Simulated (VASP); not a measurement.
GaAs, 2 atoms in the cell. The cell holds a slab with vacuum, 2 atoms: a = 3.792 Å, b = 3.792 Å, c = 28.000 Å, α = 90.00°, β = 90.00°, γ = 120.00°. 

| Property | Result |
| --- | --- |
| Program | VASP 6.6.1 |
| Task | single point |
| Functional | PBE |
| Potentials or basis | VASP PAW PBE potentials, release 64 (Ga_d, As) |
| Cutoff | 400 eV |
| k mesh | 9 × 9 × 1 |
| Occupations | gaussian, width 0.02 eV |
| Spin | no spin polarisation |
| Dipole correction | yes |
| Further INCAR settings | ALGO = Normal; EDIFF = 1e-06; NBANDS = 16; NELMDL = -8 |

Potentials or basis: VASP PAW PBE potentials, release 64 (Ga_d, As).

Command:

```console
$ cat potpaw_PBE.64/Ga_d/POTCAR potpaw_PBE.64/As/POTCAR > POTCAR
$ mpirun -np 1 vasp_std > vasp.out
```

Hardware: 1 thread of Intel Xeon 8481C, with other jobs on the host.

Q: How long does it take, and how much memory?

A: It took 59 s on 1 thread of Intel Xeon 8481C, with other jobs on the host, peak memory 0.37 GiB. Counts: scf iterations 25, k points 12.
